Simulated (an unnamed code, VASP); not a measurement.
## Cu: VASP beside the unnamed code

```
CELL_PARAMETERS angstrom
2.69428 0.00000 0.00000
-1.34714 2.33331 0.00000
0.00000 0.00000 26.53502
ATOMIC_POSITIONS crystal
Cu 0.00000 0.00000 0.37383
Cu 0.66667 0.33333 0.29000
Cu 0.33333 0.66667 0.45793
Cu 0.00000 0.00000 0.62617
Cu 0.66667 0.33333 0.54207
Cu 0.33333 0.66667 0.71000
```

Change from the starting cell: strain +0.080 along x and y, +0.080 along z, atoms carried along.

Alike in both runs: task single point; functional PBEsol; k mesh 24 × 24 × 2; occupations gaussian, width 0.15 eV; no spin polarisation.

```csv
,VASP,unnamed code
version,VASP 6.6.1,unnamed code
potentials or method,"VASP PAW PBE potentials, release 64 (Cu)","scalar-relativistic, plane waves, PAW"
plane-wave cutoff (eV),520,420
valence electrons in the cell,66,114
```

The unnamed code gave:

| Property | Result |
| --- | --- |
| gap on the k mesh at the Fermi level (eV) | none |
| rms of the force components (eV/Å) | 0.293 |

What did VASP give for the same quantities?

gap on the k mesh at the Fermi level (eV): none; rms of the force components (eV/Å): 0.285.

VASP's potentials were made for PBE, not for PBEsol. Atom by atom the forces differ by 0.008 eV/Å (rms over components). A gap of «none» marks a metal or a gap that the smearing closes. VASP's potentials hold 66 valence electrons a cell and the unnamed code's 114, so a difference there can come from the potentials and not from the codes.

Run times:

- unnamed code: 37 s of wall time on 2 threads of an Intel Xeon at 2.7 GHz, started by `dft run input.yaml --threads 2 --pin off --max-ram 5120MiB --backend cpu --events-out ev --progress --plain --runs-dir out`.

Each time is that of a single run on a host shared with other jobs, which can slow it. A time includes anything else that the run computed. The unnamed code was a development build. These times show the scale of the cost.
